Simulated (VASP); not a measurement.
# SrIr2 (Fd-3m) in VASP: single point with LDA

Aim: the single point of SrIr2 with LDA.

Everything below comes from runs of VASP 6.6.1. Logs are shortened: lines on timing, memory, paths and dates and some standing lists are left out, and cuts for length are marked.

## (1) The cell of the first run

Symmetry: Fd-3m, No. 227, cubic system. The conventional cell has a = 7.582 Å, b = 7.582 Å, c = 7.582 Å, α = 90.00°, β = 90.00°, γ = 90.00°. Sr (site symmetry -43m) has 12 Ir at 3.14 Å and 4 Sr at 3.28 Å within 4.1 Å. Ir (site symmetry -3m) has 6 Ir at 2.68 Å and 6 Sr at 3.14 Å within 3.5 Å.

## (2) Single point, LDA

INCAR

```
SYSTEM = SrIr2
ALGO = Normal
EDIFF = 1E-6
ENCUT = 560
GGA = CA
GGA_COMPAT = .False.
ISIF = 2
ISMEAR = -1
LASPH = .True.
LCHARG = .True.
LELF = .True.
LREAL = .False.
LVHAR = .True.
LWAVE = .False.
NBANDS = 53
NELM = 120
PREC = Accurate
SIGMA = 0.05
```

KPOINTS

```
k-points
0
Gamma
  12 12 12
  0 0 0
```

POSCAR

```
SrIr2
1.0
    0.0000000000      3.7910868234      3.7910868234
    3.7910868234      0.0000000000      3.7910868234
    3.7910868234      3.7910868234      0.0000000000
Sr Ir
2 4
Direct
    0.0000000000      0.0000000000      0.0000000000
    0.2500000000      0.2500000000      0.2500000000
    0.6250000000      0.6250000000      0.6250000000
    0.1250000000      0.6250000000      0.6250000000
    0.6250000000      0.6250000000      0.1250000000
    0.6250000000      0.1250000000      0.6250000000
```

Potentials or basis: VASP PAW LDA potentials, release 64 (Sr_sv, Ir_sv_GW).

On the command line:

```console
$ cat potpaw_LDA.64/Sr_sv/POTCAR potpaw_LDA.64/Ir_sv_GW/POTCAR > POTCAR
$ mpirun -np 1 vasp_std > vasp.out
```

OUTCAR:

```text
SYSTEM = SrIr2
   EDIFF = 1E-6
   ENCUT = 560
   GGA = CA
   ISIF = 2
   ISMEAR = -1
   LASPH = .True.
   LREAL = .False.
   NELM = 120
   PREC = Accurate

 ion  position               nearest neighbor table
   1  0.000  0.000  0.000-   3 3.14   5 3.14   6 3.14   3 3.14   4 3.14   5 3.14   3 3.14   4 3.14
                             6 3.14   4 3.14   5 3.14   6 3.14   2 3.28   2 3.28   2 3.28   2 3.28
   2  0.250  0.250  0.250-   4 3.14   5 3.14   6 3.14   3 3.14   4 3.14   6 3.14   3 3.14   4 3.14
                             5 3.14   3 3.14   5 3.14   6 3.14   1 3.28   1 3.28   1 3.28   1 3.28
   3  0.625  0.625  0.625-   4 2.68   5 2.68   6 2.68   5 2.68   6 2.68   4 2.68   1 3.14   2 3.14
                             1 3.14   2 3.14   1 3.14   2 3.14
   4  0.125  0.625  0.625-   3 2.68   5 2.68   6 2.68   3 2.68   5 2.68   6 2.68   2 3.14   1 3.14
                             1 3.14   2 3.14   2 3.14   1 3.14
   5  0.625  0.625  0.125-   3 2.68   3 2.68   4 2.68   6 2.68   6 2.68   4 2.68   1 3.14   2 3.14
                             1 3.14   2 3.14   1 3.14   2 3.14
   6  0.625  0.125  0.625-   3 2.68   5 2.68   3 2.68   4 2.68   5 2.68   4 2.68   2 3.14   1 3.14
                             2 3.14   2 3.14   1 3.14   1 3.14

  LATTYP: Found a face centered cubic cell.
 ALAT       =     7.5821736468

  Lattice vectors:

 A1 = (   0.0000000000,   3.7910868234,   3.7910868234)
 A2 = (   3.7910868234,   0.0000000000,   3.7910868234)
 A3 = (   3.7910868234,   3.7910868234,   0.0000000000)

Analysis of symmetry for initial positions (statically):
=====================================================================
 Subroutine PRICEL returns:
 Original cell was already a primitive cell.

 Routine SETGRP: Setting up the symmetry group for a
 face centered cubic supercell.

 Subroutine GETGRP returns: Found 48 space group operations
 (whereof 24 operations were pure point group operations)
 out of a pool of 48 trial point group operations.

The static configuration has the point symmetry T_d .
 The point group associated with its full space group is O_h .

Analysis of symmetry for dynamics (positions and initial velocities):
=====================================================================
 Subroutine PRICEL returns:
 Original cell was already a primitive cell.

 Routine SETGRP: Setting up the symmetry group for a
 face centered cubic supercell.

 Subroutine GETGRP returns: Found 48 space group operations
 (whereof 24 operations were pure point group operations)
 out of a pool of 48 trial point group operations.

The dynamic configuration has the point symmetry T_d .
 The point group associated with its full space group is O_h .

[... 112 lines left out ...]
   ISIF   =      2    stress and relaxation
   ISYM   =      2    0-nonsym 1-usesym 2-fastsym
   POTIM  = 0.5000    time-step for ionic-motion
   TEBEG  =    0.0;   TEEND  =   0.0 temperature during run
   PSTRESS=    0.0 pullay stress
   NELECT =      88.0000    total number of electrons
   NUPDOWN=      -1.0000    fix difference up-down
   EMIN   =  10.00;   EMAX   =-10.00  energy-range for DOS
   EFERMI =   0.00;   METHOD = LEGACY
   ISMEAR =    -1;   SIGMA  =   0.05  broadening in eV -4-tet -1-fermi 0-gaus
   EFERMI_NEDOS =   21; number of points for ismear=-14 and -15
   IALGO  =     38    algorithm
   IMIX   =      4    mixing-type and parameters
     AMIX     =   0.40;   BMIX     =  1.00
     AMIX_MAG =   1.60;   BMIX_MAG =  1.00
  volume/ion in A,a.u.               =      18.16       122.56
  Fermi-wavevector in a.u.,A,eV,Ry     =   1.524504  2.880895 31.621483  2.324113
  Thomas-Fermi vector in A             =   2.632802
   LORBIT       =      0    0 simple, 1 ext, 2 COOP (PROOUT), +10 PAW based schemes
   GGA     = CA    functional components
   LHFCALC =     F    Hartree Fock is set to
   AEXX    =    0.0000 exact exchange contribution
   IVDW    =     0    specifies the selected vdW correction
   LEPSILON=     F    determine dielectric tensor
   LRPA    =     F    only Hartree local field effects (RPA)
 non-spin polarized calculation
  energy-cutoff  :      560.00
  volume of cell :      108.97
 maximum number of plane-waves:      3306
 NGX is ok and might be reduce to    42

 number of electron      88.0000000 magnetization

 Free energy of the ion-electron system (eV)
  ---------------------------------------------------
  ext. energy  EPLUGINS =         0.00000000
  ---------------------------------------------------
  free energy    TOTEN  =       -49.09002661 eV

  energy without entropy =      -49.03716059  energy(sigma->0) =      -49.06359360

 E-fermi :   7.5681     XC(G=0): -12.6836

 val. band max:        7.5579897961   @ k =  -0.4167   0.3333   0.0833
 cond. band min:       7.5718818973   @ k =  -0.1667   0.2500   0.0833
 fundamental gap:      0.0138921012
 Fermi energy:         7.5680607698

 k-point     1 :       0.0000    0.0000    0.0000
  band No.  band energies     occupation
      1     -83.7131      2.00000
      2     -83.6591      2.00000
      3     -83.6591      2.00000
      4     -83.6591      2.00000
      5     -41.5123      2.00000
      6     -40.9881      2.00000
[... 1333 lines left out ...]
     52      11.7003      0.00000
     53      12.3016      0.00000

 [... further k-points ...]

------------------------ aborting loop because EDIFF is reached ----------------------------------------

  FORCE on cell =-STRESS in cart. coord.  units (eV):
  Direction    XX          YY          ZZ          XY          YZ          ZX
  --------------------------------------------------------------------------------------
  -------------------------------------------------------------------------------------
  Total        0.0624283      0.0624283      0.0624283      0.0000000      0.0000000     -0.0000000
  in kB        0.9178487      0.9178487      0.9178487      0.0000000      0.0000000     -0.0000000
  external PRESSURE =       0.9178487 kB  Pullay stress =       0.0000000 kB

 VOLUME and BASIS-vectors are now :
 -----------------------------------------------------------------------------
  energy-cutoff  :      560.00
  volume of cell :      108.97
      direct lattice vectors                 reciprocal lattice vectors
     0.000000000  3.791086823  3.791086823    -0.131888301  0.131888301  0.131888301
     3.791086823  0.000000000  3.791086823     0.131888301 -0.131888301  0.131888301
     3.791086823  3.791086823  0.000000000     0.131888301  0.131888301 -0.131888301

 POSITION                                       TOTAL-FORCE (eV/Angst)
 -----------------------------------------------------------------------------------
      0.00000      0.00000      0.00000        -0.000000      0.000000      0.000000
      1.89554      1.89554      1.89554        -0.000000     -0.000000     -0.000000
      4.73886      4.73886      4.73886         0.000000      0.000000      0.000000
      4.73886      2.84332      2.84332         0.000000      0.000000      0.000000
      2.84332      2.84332      4.73886         0.000000      0.000000      0.000000
      2.84332      4.73886      2.84332         0.000000      0.000000      0.000000
 -----------------------------------------------------------------------------------
    total drift:                                0.000000      0.000000      0.000000

  FREE ENERGIE OF THE ION-ELECTRON SYSTEM (eV)
  ---------------------------------------------------
  free  energy   TOTEN  =       -49.0900266105 eV

  energy  without entropy=      -49.0371605884  energy(sigma->0) =      -49.06359360
```

Run time: 9.4 min. Hardware: 1 thread of Intel Xeon Platinum 8259CL at 2.50GHz (Skylake/Cascade Lake), shared host; peak memory 0.47 GiB.

What came out:

| Item | Value |
| --- | --- |
| Free energy | -49.0900 eV |
| Pressure | 0.1 GPa |
| Band gap on the k mesh | zero (bands 44 and 45 overlap by 1.23 eV) |

Caveat: spin-orbit coupling is left out, which moves the levels of the heavy elements.
